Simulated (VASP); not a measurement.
# Cu2O (Pn-3m) in VASP: further runs

Aim: see how the results for Cu2O move with the level of theory and the settings. Levels: r2SCAN+rVV10, r2SCAN+D4, LDA+U. Tasks: single point.

Everything below comes from runs of VASP 6.6.1. Logs are shortened: lines on timing, memory, paths and dates and some standing lists are left out, and cuts for length are marked.

## (1) The cell of the first run

It takes space group Pn-3m (No. 224, cubic). The conventional cell has a = 4.344 Å, b = 4.344 Å, c = 4.344 Å, α = 90.00°, β = 90.00°, γ = 90.00°. Within 2.5 Å of Cu (site symmetry -3m) lie 2 O at 1.88 Å. O (site symmetry -43m) has 4 Cu at 1.88 Å within 2.5 Å.

## (2) Single point, r2SCAN+rVV10

POSCAR reads:

```
Cu2O
1.0
    4.3435506235      0.0000000000      0.0000000000
    0.0000000000      4.3435506235      0.0000000000
    0.0000000000      0.0000000000      4.3435506235
Cu O
4 2
Direct
    0.7500000000      0.2500000000      0.7500000000
    0.7500000000      0.7500000000      0.2500000000
    0.2500000000      0.7500000000      0.7500000000
    0.2500000000      0.2500000000      0.2500000000
    0.5000000000      0.5000000000      0.5000000000
    0.0000000000      0.0000000000      0.0000000000
```

INCAR.step1 reads:

```
SYSTEM = Cu2O
PREC = Accurate ; ENCUT = 660
ISMEAR = -1 ; SIGMA = 0.05
LREAL = .FALSE. ; LASPH = .TRUE.
NELM = 120 ; NBANDS = 37
GGA = PE ; ALGO = Normal
EDIFF = 1E-5 ; LWAVE = .TRUE.
LCHARG = .FALSE. ; GGA_COMPAT = .FALSE.
```

INCAR.step2 reads:

```
SYSTEM = Cu2O
PREC = Accurate ; ENCUT = 660
EDIFF = 1E-6 ; ISMEAR = -1
SIGMA = 0.05 ; LREAL = .FALSE.
LASPH = .TRUE. ; NELM = 120
ALGO = Normal ; ISIF = 2
LWAVE = .FALSE. ; LCHARG = .TRUE.
METAGGA = R2SCAN ; LMIXTAU = .TRUE.
LUSE_VDW = .TRUE. ; IVDW_NL = 2
BPARAM = 11.95 ; CPARAM = 0.0093
LELF = .TRUE. ; LVHAR = .TRUE.
NBANDS = 37 ; ISTART = 1
GGA_COMPAT = .FALSE.
```

KPOINTS reads:

```
Automatic mesh
0
G
  6 6 6
  0 0 0
```

Potentials or basis: VASP PAW PBE potentials, release 64 (Cu, O).

Command:

```sh
> cat potpaw_PBE.64/Cu/POTCAR potpaw_PBE.64/O/POTCAR > POTCAR
> cp INCAR.step1 INCAR
> mpirun -np 1 vasp_std > vasp.out
> cp INCAR.step2 INCAR
> mpirun -np 1 vasp_std > vasp.out
```

OUTCAR:

```text
SYSTEM = Cu2O
   PREC = Accurate
   ENCUT = 660
   EDIFF = 1E-6
   ISMEAR = -1
   LREAL = .FALSE.
   LASPH = .TRUE.
   NELM = 120
   ISIF = 2
   METAGGA = R2SCAN
   IVDW_NL = 2
   BPARAM = 11.95
   ISTART = 1

 ion  position               nearest neighbor table
   1  0.750  0.250  0.750-   5 1.88   6 1.88
   2  0.750  0.750  0.250-   5 1.88   6 1.88
   3  0.250  0.750  0.750-   5 1.88   6 1.88
   4  0.250  0.250  0.250-   5 1.88   6 1.88
   5  0.500  0.500  0.500-   1 1.88   2 1.88   3 1.88   4 1.88
   6  0.000  0.000  0.000-   1 1.88   2 1.88   3 1.88   4 1.88

  LATTYP: Found a simple cubic cell.
 ALAT       =     4.3435506235

  Lattice vectors:

 A1 = (   4.3435506235,   0.0000000000,   0.0000000000)
 A2 = (   0.0000000000,   4.3435506235,   0.0000000000)
 A3 = (   0.0000000000,   0.0000000000,   4.3435506235)

Analysis of symmetry for initial positions (statically):
=====================================================================
 Subroutine PRICEL returns:
 Original cell was already a primitive cell.

 Routine SETGRP: Setting up the symmetry group for a
 simple cubic supercell.

 Subroutine GETGRP returns: Found 48 space group operations
 (whereof 24 operations were pure point group operations)
 out of a pool of 48 trial point group operations.

The static configuration has the point symmetry T_d .
 The point group associated with its full space group is O_h .

Analysis of symmetry for dynamics (positions and initial velocities):
=====================================================================
 Subroutine PRICEL returns:
 Original cell was already a primitive cell.

 Routine SETGRP: Setting up the symmetry group for a
 simple cubic supercell.

 Subroutine GETGRP returns: Found 48 space group operations
 (whereof 24 operations were pure point group operations)
 out of a pool of 48 trial point group operations.

The dynamic configuration has the point symmetry T_d .
 The point group associated with its full space group is O_h .

 Subroutine INISYM returns: Found 48 space group operations
 (whereof 24 operations are pure point group operations),
 and found     1 'primitive' translations

----------------------------------------------------------------------------------------

                                     Primitive cell

  volume of cell :      81.9473

  direct lattice vectors                    reciprocal lattice vectors
     4.343550623  0.000000000  0.000000000     0.230226395  0.000000000  0.000000000
     0.000000000  4.343550623  0.000000000     0.000000000  0.230226395  0.000000000
     0.000000000  0.000000000  4.343550623     0.000000000  0.000000000  0.230226395

  length of vectors
     4.343550623  4.343550623  4.343550623     0.230226395  0.230226395  0.230226395

  position of ions in fractional coordinates (direct lattice)
     0.750000000  0.250000000  0.750000000
     0.750000000  0.750000000  0.250000000
     0.250000000  0.750000000  0.750000000
     0.250000000  0.250000000  0.250000000
     0.500000000  0.500000000  0.500000000
     0.000000000  0.000000000  0.000000000

  ion indices of the primitive-cell ions
   primitive index   ion index
                 1           1
                 2           2
                 3           3
                 4           4
                 5           5
                 6           6

----------------------------------------------------------------------------------------

 KPOINTS: Automatic mesh

Automatic generation of k-mesh.
 Grid dimensions read from file:
 generate k-points for:    6    6    6

 Generating k-lattice:

  Cartesian coordinates                     Fractional coordinates (reciprocal lattice)
     0.038371066  0.000000000  0.000000000     0.166666667  0.000000000  0.000000000
     0.000000000  0.038371066  0.000000000     0.000000000  0.166666667  0.000000000
     0.000000000  0.000000000  0.038371066     0.000000000  0.000000000  0.166666667

  Length of vectors
     0.038371066  0.038371066  0.038371066

  Shift w.r.t. Gamma in fractional coordinates (k-lattice)
     0.000000000  0.000000000  0.000000000

 Subroutine IBZKPT returns following result:
 ===========================================

 Found     20 irreducible k-points:

 Following reciprocal coordinates:
            Coordinates               Weight
  0.000000  0.000000  0.000000      1.000000
  0.166667  0.000000  0.000000      6.000000
  0.333333  0.000000  0.000000      6.000000
  0.500000  0.000000  0.000000      3.000000
  0.166667  0.166667  0.000000     12.000000
  0.333333  0.166667  0.000000     24.000000
[... 12 lines left out ...]
  0.500000  0.500000  0.333333      6.000000
  0.500000  0.500000  0.500000      1.000000
   k-points           NKPTS =     20   k-points in BZ     NKDIM =     20   number of bands    NBANDS=     37
   number of dos      NEDOS =    301   number of ions     NIONS =      6
   total plane-waves  NPLWV =  46656
   dimension x,y,z NGX =    36 NGY =   36 NGZ =   36
   dimension x,y,z NGXF=    72 NGYF=   72 NGZF=   72
   ions per type =               4   2
   NGX,Y,Z   is equivalent  to a cutoff of  13.78, 13.78, 13.78 a.u.
   NGXF,Y,Z  is equivalent  to a cutoff of  27.56, 27.56, 27.56 a.u.
 SYSTEM =  Cu2O
   PREC   = accura    normal or accurate (medium, high low for compatibility)
   ISTART =      1    job   : 0-new  1-cont  2-samecut
   ICHARG =      0    charge: 1-file 2-atom 10-const
   ISPIN  =      1    spin polarized calculation?
   LNONCOLLINEAR =      F non collinear calculations
   LSORBIT =      F    spin-orbit coupling
   LASPH  =      T    aspherical Exc in radial PAW
   ENCUT  =  660.0 eV  48.51 Ry    6.96 a.u.   9.10  9.10  9.10*2*pi/ulx,y,z
   NELM   =    120;   NELMIN=  2; NELMDL=  0     # of ELM steps
   EDIFF  = 0.1E-05   stopping-criterion for ELM
   LREAL  =      F    real-space projection
   EDIFFG = 0.1E-04   stopping-criterion for IOM
   NSW    =      0    number of steps for IOM
   IBRION =     -1    ionic relax: 0-MD 1-quasi-New 2-CG
   NFREE  =      0    steps in history (QN), initial steepest desc. (CG)
   ISIF   =      2    stress and relaxation
   ISYM   =      2    0-nonsym 1-usesym 2-fastsym
   POTIM  = 0.5000    time-step for ionic-motion
   TEBEG  =    0.0;   TEEND  =   0.0 temperature during run
   PSTRESS=    0.0 pullay stress
   NELECT =      56.0000    total number of electrons
   NUPDOWN=      -1.0000    fix difference up-down
   EMIN   =  10.00;   EMAX   =-10.00  energy-range for DOS
   EFERMI =   0.00;   METHOD = LEGACY
   ISMEAR =    -1;   SIGMA  =   0.05  broadening in eV -4-tet -1-fermi 0-gaus
   EFERMI_NEDOS =   21; number of points for ismear=-14 and -15
   IALGO  =     38    algorithm
   IMIX   =      4    mixing-type and parameters
     AMIX     =   0.40;   BMIX     =  1.00
     AMIX_MAG =   1.60;   BMIX_MAG =  1.00
  volume/ion in A,a.u.               =      13.66        92.17
  Fermi-wavevector in a.u.,A,eV,Ry     =   1.441980  2.724947 28.290686  2.079307
  Thomas-Fermi vector in A             =   2.560552
   LORBIT       =      0    0 simple, 1 ext, 2 COOP (PROOUT), +10 PAW based schemes
   METAGGA = R2SCAN    functional components
   LHFCALC =     F    Hartree Fock is set to
   AEXX    =    0.0000 exact exchange contribution
   IVDW_NL    =     2    kernel type
   BPARAM     =11.9500
   IVDW    =     0    specifies the selected vdW correction
   LEPSILON=     F    determine dielectric tensor
   LRPA    =     F    only Hartree local field effects (RPA)
 non-spin polarized calculation
  energy-cutoff  :      660.00
  volume of cell :       81.95
 maximum number of plane-waves:      3184
   NGX = 19   NGY = 19   NGZ = 19

 number of electron      55.9999960 magnetization

 Free energy of the ion-electron system (eV)
  ---------------------------------------------------
  ext. energy  EPLUGINS =         0.00000000
  ---------------------------------------------------
  free energy    TOTEN  =       -56.42270641 eV

  energy without entropy =      -56.42266619  energy(sigma->0) =      -56.42268630

 E-fermi :   4.3017     XC(G=0): -11.3398

 val. band max:        3.9362218848   @ k =   0.0000   0.0000   0.0000
 cond. band min:       4.5643591782   @ k =   0.0000   0.0000   0.0000
 fundamental gap:      0.6281372934
 Fermi energy:         4.3016638583

 k-point     1 :       0.0000    0.0000    0.0000
  band No.  band energies     occupation
      1     -16.8816      2.00000
      2     -16.2780      2.00000
      3      -3.0159      2.00000
      4      -3.0159      2.00000
      5      -3.0159      2.00000
      6      -0.7497      2.00000
[... 29 lines left out ...]
     36      13.4647      0.00000
     37      13.4647      0.00000

 k-point     2 :       0.1667    0.0000    0.0000
  band No.  band energies     occupation
      1     -16.8402      2.00000
      2     -16.3172      2.00000
      3      -2.9534      2.00000
      4      -2.9189      2.00000
      5      -2.9189      2.00000
      6      -1.2620      2.00000
[... 29 lines left out ...]
     36      12.8957      0.00000
     37      12.8957      0.00000

 k-point     3 :       0.3333    0.0000    0.0000
  band No.  band energies     occupation
      1     -16.7277      2.00000
      2     -16.4254      2.00000
      3      -2.7546      2.00000
      4      -2.6580      2.00000
      5      -2.6580      2.00000
      6      -1.8816      2.00000
[... 29 lines left out ...]
     36      12.1554      0.00000
     37      12.1554      0.00000
[... 601 lines left out ...]
 k-point    19 :       0.5000    0.5000    0.3333
  band No.  band energies     occupation
      1     -16.7171      2.00000
      2     -16.3728      2.00000
      3      -2.9794      2.00000
      4      -2.9794      2.00000
      5      -2.7849      2.00000
      6      -1.5963      2.00000
[... 29 lines left out ...]
     36      12.3324      0.00000
     37      17.1707      0.00000

 k-point    20 :       0.5000    0.5000    0.5000
  band No.  band energies     occupation
      1     -16.7394      2.00000
      2     -16.3412      2.00000
      3      -2.9264      2.00000
      4      -2.9264      2.00000
      5      -2.9264      2.00000
      6      -1.5472      2.00000
[... 29 lines left out ...]
     36      11.6174      0.00000
     37      18.0921      0.00000

------------------------ aborting loop because EDIFF is reached ----------------------------------------

  FORCE on cell =-STRESS in cart. coord.  units (eV):
  Direction    XX          YY          ZZ          XY          YZ          ZX
  --------------------------------------------------------------------------------------
  -------------------------------------------------------------------------------------
  Total       -4.1099658     -4.1099658     -4.1099658     -0.0000000      0.0000000      0.0000000
  in kB      -80.3552260    -80.3552260    -80.3552260     -0.0000000      0.0000000      0.0000000
  external PRESSURE =     -80.3552260 kB  Pullay stress =       0.0000000 kB

 VOLUME and BASIS-vectors are now :
 -----------------------------------------------------------------------------
  energy-cutoff  :      660.00
  volume of cell :       81.95
      direct lattice vectors                 reciprocal lattice vectors
     4.343550623  0.000000000  0.000000000     0.230226395  0.000000000  0.000000000
     0.000000000  4.343550623  0.000000000     0.000000000  0.230226395  0.000000000
     0.000000000  0.000000000  4.343550623     0.000000000  0.000000000  0.230226395

 POSITION                                       TOTAL-FORCE (eV/Angst)
 -----------------------------------------------------------------------------------
      3.25766      1.08589      3.25766         0.000000      0.000000     -0.000000
      3.25766      3.25766      1.08589        -0.000000      0.000000     -0.000000
      1.08589      3.25766      3.25766        -0.000000     -0.000000      0.000000
      1.08589      1.08589      1.08589         0.000000     -0.000000      0.000000
      2.17178      2.17178      2.17178        -0.000000     -0.000000      0.000000
      0.00000      0.00000      0.00000         0.000000     -0.000000      0.000000
 -----------------------------------------------------------------------------------
    total drift:                                0.000000      0.000000      0.000000

  FREE ENERGIE OF THE ION-ELECTRON SYSTEM (eV)
  ---------------------------------------------------
  free  energy   TOTEN  =       -56.4227064053 eV

  energy  without entropy=      -56.4226661863  energy(sigma->0) =      -56.42268630
```

Run time: 7.7 min. Hardware: 1 thread of AMD EPYC 7R13, shared host; peak memory 0.43 GiB.

What came out:

* Free energy: -56.4227 eV
* Pressure: -8.0 GPa
* Band gap on the k mesh: 0.63 eV

Caveat: the cell stands under tension; semilocal functionals underestimate gaps, and a narrow one can read as zero; the PAW data sets were made with another functional, which shifts forces and pressure a little. r2SCAN opens gaps a little over a GGA but as a rule still falls short of measured ones.

(Continued in part 2 of 2.)
